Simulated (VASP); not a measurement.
# Cs3CdBrF4 (I4/mcm) in VASP: a series of runs

The runs below take Cs3CdBrF4 through single point, relaxation of the atoms, with PBE.

Everything below comes from runs of VASP 6.6.1. Logs are shortened: lines on timing, memory, paths and dates and some standing lists are left out, and cuts for length are marked.

## Step 1: The cell of the first run

It takes space group I4/mcm (No. 140, tetragonal). The conventional cell has a = 9.658 Å, b = 9.658 Å, c = 15.971 Å, α = 90.00°, β = 90.00°, γ = 90.00°. Within 4.6 Å of Cs (site symmetry m2m) lie 6 F at 3.51 to 4.13 Å and 2 Br at 3.70 Å and 1 Cs at 3.97 Å and 2 Cd at 4.46 Å. Cs (site symmetry 422) has 2 Br at 3.99 Å and 8 F at 4.19 Å and 4 Cd at 4.83 Å within 5.2 Å. Cd (site symmetry -42m) has 4 F at 2.16 Å within 2.9 Å. Within 2.9 Å of F (site symmetry m) lie 1 Cd at 2.16 Å. Within 4.9 Å of Br (site symmetry 4/m) lie 6 Cs at 3.70 to 3.99 Å and 8 F at 4.61 Å.

## Step 2: Single point, PBE

File INCAR:

```
SYSTEM = Cs3CdBrF4
PREC = Accurate
ENCUT = 520
EDIFF = 1E-6
ISMEAR = -1
SIGMA = 0.02
LREAL = Auto
LASPH = .TRUE.
NELM = 100
ALGO = Normal
ISIF = 2
LWAVE = .FALSE.
LCHARG = .TRUE.
GGA = PE
LELF = .TRUE.
LVHAR = .TRUE.
NBANDS = 89
```

File KPOINTS:

```
Automatic mesh
0
G
  3 3 3
  0 0 0
```

File POSCAR:

```
Cs3CdBrF4
1.0
   -4.8290701700      4.8290701700      7.9855783900
    4.8290701700     -4.8290701700      7.9855783900
    4.8290701700      4.8290701700     -7.9855783900
Cs Cd F Br
6 2 8 2
Direct
    0.1454361645      0.6454361645      0.7908723289
    0.8545638355      0.3545638355      0.2091276711
    0.6454361645      0.8545638355      0.5000000000
    0.3545638355      0.1454361645      0.5000000000
    0.7500000000      0.7500000000      0.0000000000
    0.2500000000      0.2500000000      0.0000000000
    0.2500000000      0.7500000000      0.5000000000
    0.7500000000      0.2500000000      0.5000000000
    0.7653859878      0.2653859878      0.7230657323
    0.5423202555      1.0423202555      0.2769342677
    0.2653859878      0.5423202555      0.5000000000
    1.0423202555      0.7653859878      0.5000000000
    0.2346140122      0.7346140122      0.2769342677
    0.4576797445     -0.0423202555      0.7230657323
    0.7346140122      0.4576797445      0.5000000000
   -0.0423202555      0.2346140122      0.5000000000
    0.0000000000      0.0000000000      0.0000000000
    0.5000000000      0.5000000000      0.0000000000
```

Potentials or basis: VASP PAW PBE potentials, release 64 (Cs_sv, Cd, F, Br).

Run with:

```bash
$ cat potpaw_PBE.64/Cs_sv/POTCAR potpaw_PBE.64/Cd/POTCAR potpaw_PBE.64/F/POTCAR potpaw_PBE.64/Br/POTCAR > POTCAR
$ mpirun -np 1 vasp_std > vasp.out
```

OUTCAR:

```text
SYSTEM = Cs3CdBrF4
   PREC = Accurate
   ENCUT = 520
   EDIFF = 1E-6
   ISMEAR = -1
   LREAL = Auto
   LASPH = .TRUE.
   NELM = 100
   ISIF = 2
   GGA = PE

 ion  position               nearest neighbor table
   1  0.145  0.645  0.791-
   2  0.855  0.355  0.209-
   3  0.645  0.855  0.500-
   4  0.355  0.145  0.500-
   5  0.750  0.750  0.000-
   6  0.250  0.250  0.000-
   7  0.250  0.750  0.500-  11 2.16  12 2.16  13 2.16  14 2.16
   8  0.750  0.250  0.500-   9 2.16  10 2.16  15 2.16  16 2.16
   9  0.765  0.265  0.723-   8 2.16
  10  0.542  0.042  0.277-   8 2.16
  11  0.265  0.542  0.500-   7 2.16
  12  0.042  0.765  0.500-   7 2.16
  13  0.235  0.735  0.277-   7 2.16
  14  0.458  0.958  0.723-   7 2.16
  15  0.735  0.458  0.500-   8 2.16
  16  0.958  0.235  0.500-   8 2.16
  17  0.000  0.000  0.000-
  18  0.500  0.500  0.000-

  LATTYP: Found a body centered tetragonal cell.
 ALAT       =     9.6581403400
 C/A-ratio  =     1.6536472051

  Lattice vectors:

 A1 = (  -4.8290701700,   4.8290701700,   7.9855783900)
 A2 = (   4.8290701700,  -4.8290701700,   7.9855783900)
 A3 = (   4.8290701700,   4.8290701700,  -7.9855783900)

Analysis of symmetry for initial positions (statically):
=====================================================================
 Subroutine PRICEL returns:
 Original cell was already a primitive cell.

 Routine SETGRP: Setting up the symmetry group for a
 body centered tetragonal supercell.

 Subroutine GETGRP returns: Found 16 space group operations
 (whereof  8 operations were pure point group operations)
 out of a pool of 16 trial point group operations.

The static configuration has the point symmetry C_4h.
 The point group associated with its full space group is D_4h.

Analysis of symmetry for dynamics (positions and initial velocities):
=====================================================================
 Subroutine PRICEL returns:
 Original cell was already a primitive cell.

 Routine SETGRP: Setting up the symmetry group for a
 body centered tetragonal supercell.

 Subroutine GETGRP returns: Found 16 space group operations
 (whereof  8 operations were pure point group operations)
 out of a pool of 16 trial point group operations.

[... 108 lines left out ...]
   ISPIN  =      1    spin polarized calculation?
   LNONCOLLINEAR =      F non collinear calculations
   LSORBIT =      F    spin-orbit coupling
   LASPH  =      T    aspherical Exc in radial PAW
   ENCUT  =  520.0 eV  38.22 Ry    6.18 a.u.  19.54 19.54 19.54*2*pi/ulx,y,z
   NELM   =    100;   NELMIN=  2; NELMDL= -5     # of ELM steps
   EDIFF  = 0.1E-05   stopping-criterion for ELM
   LREAL  =      T    real-space projection
   EDIFFG = 0.1E-04   stopping-criterion for IOM
   NSW    =      0    number of steps for IOM
   IBRION =     -1    ionic relax: 0-MD 1-quasi-New 2-CG
   NFREE  =      0    steps in history (QN), initial steepest desc. (CG)
   ISIF   =      2    stress and relaxation
   ISYM   =      2    0-nonsym 1-usesym 2-fastsym
   POTIM  = 0.5000    time-step for ionic-motion
   TEBEG  =    0.0;   TEEND  =   0.0 temperature during run
   PSTRESS=    0.0 pullay stress
   NELECT =     148.0000    total number of electrons
   NUPDOWN=      -1.0000    fix difference up-down
   EMIN   =  10.00;   EMAX   =-10.00  energy-range for DOS
   EFERMI =   0.00;   METHOD = LEGACY
   ISMEAR =    -1;   SIGMA  =   0.02  broadening in eV -4-tet -1-fermi 0-gaus
   EFERMI_NEDOS =   21; number of points for ismear=-14 and -15
   IALGO  =     38    algorithm
   IMIX   =      4    mixing-type and parameters
     AMIX     =   0.40;   BMIX     =  1.00
     AMIX_MAG =   1.60;   BMIX_MAG =  1.00
  volume/ion in A,a.u.               =      41.38       279.27
  Fermi-wavevector in a.u.,A,eV,Ry     =   0.955281  1.805218 12.416145  0.912561
  Thomas-Fermi vector in A             =   2.084104
   LORBIT       =      0    0 simple, 1 ext, 2 COOP (PROOUT), +10 PAW based schemes
   GGA     = PE    functional components
[... 5 lines left out ...]
 non-spin polarized calculation
  energy-cutoff  :      520.00
  volume of cell :      744.89
 maximum number of plane-waves:     20084
 NGX is ok and might be reduce to    80

 number of electron     148.0000016 magnetization

 Free energy of the ion-electron system (eV)
  ---------------------------------------------------
  ext. energy  EPLUGINS =         0.00000000
  ---------------------------------------------------
  free energy    TOTEN  =       -63.36698054 eV

  energy without entropy =      -63.36698054  energy(sigma->0) =      -63.36698054

 E-fermi :  -2.1674     XC(G=0):  -6.4014

 val. band max:       -2.6464133292   @ k =   0.0000   0.0000   0.0000
 cond. band min:       0.7447624149   @ k =   0.0000   0.0000   0.0000
 fundamental gap:      3.3911757441
 Fermi energy:        -2.1673732479

 k-point     1 :       0.0000    0.0000    0.0000
  band No.  band energies     occupation
      1     -22.9499      2.00000
      2     -22.9494      2.00000
      3     -22.4106      2.00000
      4     -22.3779      2.00000
      5     -22.3138      2.00000
      6     -22.2930      2.00000
[... 523 lines left out ...]
     85       3.8286      0.00000
     86       4.0406      0.00000
 [bands above 86 left out]

------------------------ aborting loop because EDIFF is reached ----------------------------------------

  FORCE on cell =-STRESS in cart. coord.  units (eV):
  Direction    XX          YY          ZZ          XY          YZ          ZX
  --------------------------------------------------------------------------------------
  -------------------------------------------------------------------------------------
  Total       -5.3398016     -5.3398016    -11.4499841      0.0000000      0.0000000      0.0000000
  in kB      -11.4852988    -11.4852988    -24.6275985      0.0000000      0.0000000      0.0000000
  external PRESSURE =     -15.8660654 kB  Pullay stress =       0.0000000 kB

 VOLUME and BASIS-vectors are now :
 -----------------------------------------------------------------------------
  energy-cutoff  :      520.00
  volume of cell :      744.89
      direct lattice vectors                 reciprocal lattice vectors
    -4.829070170  4.829070170  7.985578390     0.000000000  0.103539601  0.062612872
     4.829070170 -4.829070170  7.985578390     0.103539601  0.000000000  0.062612872
     4.829070170  4.829070170 -7.985578390     0.103539601  0.103539601  0.000000000

 POSITION                                       TOTAL-FORCE (eV/Angst)
 -----------------------------------------------------------------------------------
      6.23371      1.40464      0.00000         0.000695      0.000695      0.000000
     -1.40464      3.42443      7.98558        -0.000695     -0.000695      0.000000
      3.42443      1.40464      7.98558        -0.000695      0.000695      0.000000
      1.40464      3.42443      0.00000         0.000695     -0.000695      0.000000
      0.00000      0.00000     11.97837        -0.000000      0.000000      0.000000
      0.00000      0.00000      3.99279        -0.000000      0.000000      0.000000
[... 10 lines left out ...]
      0.00000      0.00000      0.00000        -0.000000     -0.000000      0.000000
      0.00000      0.00000      7.98558        -0.000000      0.000000      0.000000
 -----------------------------------------------------------------------------------
    total drift:                                0.000000      0.000000     -0.000000

  FREE ENERGIE OF THE ION-ELECTRON SYSTEM (eV)
  ---------------------------------------------------
  free  energy   TOTEN  =       -63.3669805429 eV

  energy  without entropy=      -63.3669805429  energy(sigma->0) =      -63.36698054
```

stdout:

```text
POSCAR found type information on POSCAR CsCdF Br
 POSCAR found :  4 types and      18 ions
 scaLAPACK will be used
 LDA part: xc-table for (Slater+PW92), standard interpolation
 POSCAR, INCAR and KPOINTS ok, starting setup
 FFT: planning ... GRIDC
 FFT: planning ... GRID_SOFT
 FFT: planning ... GRID
 WAVECAR not read
 entering main loop
```

Wall time 11 min (1 thread of Intel Xeon Platinum 8488C (Sapphire Rapids), shared host); peak memory 1.1 GiB.

Results:

| Property | Result |
| --- | --- |
| Free energy | -63.3670 eV |
| Pressure | -1.6 GPa |
| Largest force | 0.107 eV/Å |
| Band gap on the k mesh | 3.39 eV |

Forces on the atoms (eV/Å):
```
Cs   0.001  0.001  0.000
Cs  -0.001 -0.001  0.000
Cs  -0.001  0.001  0.000
Cs   0.001 -0.001  0.000
Cs   0.000  0.000  0.000
Cs   0.000  0.000  0.000
Cd   0.000  0.000  0.000
Cd   0.000  0.000  0.000
F    0.057  0.057 -0.070
F   -0.057 -0.057 -0.070
F   -0.057  0.057 -0.070
F    0.057 -0.057 -0.070
F   -0.057 -0.057  0.070
F    0.057  0.057  0.070
F    0.057 -0.057  0.070
F   -0.057  0.057  0.070
Br   0.000  0.000  0.000
Br   0.000  0.000  0.000
```

Caveat: spin-orbit coupling is left out, which moves the levels of the heavy elements.

(Part 1 of 2 ends here.)
